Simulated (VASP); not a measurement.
Set up this calculation in VASP 6.6.1, as the native input.

```yaml
Task: single point
Functional: LDA
Potentials_or_basis: VASP PAW LDA potentials, release 64 (Ga_d)
Cutoff: 520 eV
k_mesh: 14 × 14 × 16
Occupations: fermi-dirac, width 0.05 eV
Spin: no spin polarisation
Dipole_correction: no
Further_INCAR_settings: ALGO = Normal; EDIFF = 1e-06; NBANDS = 12; ISYM = 0
```

The structure of Ga lies in POSCAR:

```
Ga
1.0
   -1.4132982842      1.4132982842      2.2437620196
    1.4132982842     -1.4132982842      2.2437620196
    1.4132982842      1.4132982842     -2.2437620196
Ga
1
Direct
    0.0000000000      0.0000000000      0.0000000000
```

One way to write it, as run:

INCAR

```
  PREC = Accurate
  ENCUT = 520
  EDIFF = 1E-6
  ISMEAR = -1
  SIGMA = 0.05
  LREAL = False
  LASPH = True
  NELM = 60
  ALGO = Normal
  ISIF = 2
  LWAVE = False
  LCHARG = False
  GGA = CA
  ISYM = 0
  NBANDS = 12
```

KPOINTS

```
regular mesh
0
Gamma
  14 14 16
```

Potentials or basis: VASP PAW LDA potentials, release 64 (Ga_d).

The run is started by

```sh
$ cat potpaw_LDA.64/Ga_d/POTCAR > POTCAR
$ mpirun -np 1 vasp_std > vasp.out
```

Results of the run:

The pressure is -2.8 GPa. The band gap on the k mesh is zero (an odd number of electrons rules out a gap without spin polarisation).

It took 5.9 min on 1 thread of AMD EPYC 7R43 64-Core Processor (Zen 3), with other jobs on the host, peak memory 0.37 GiB.
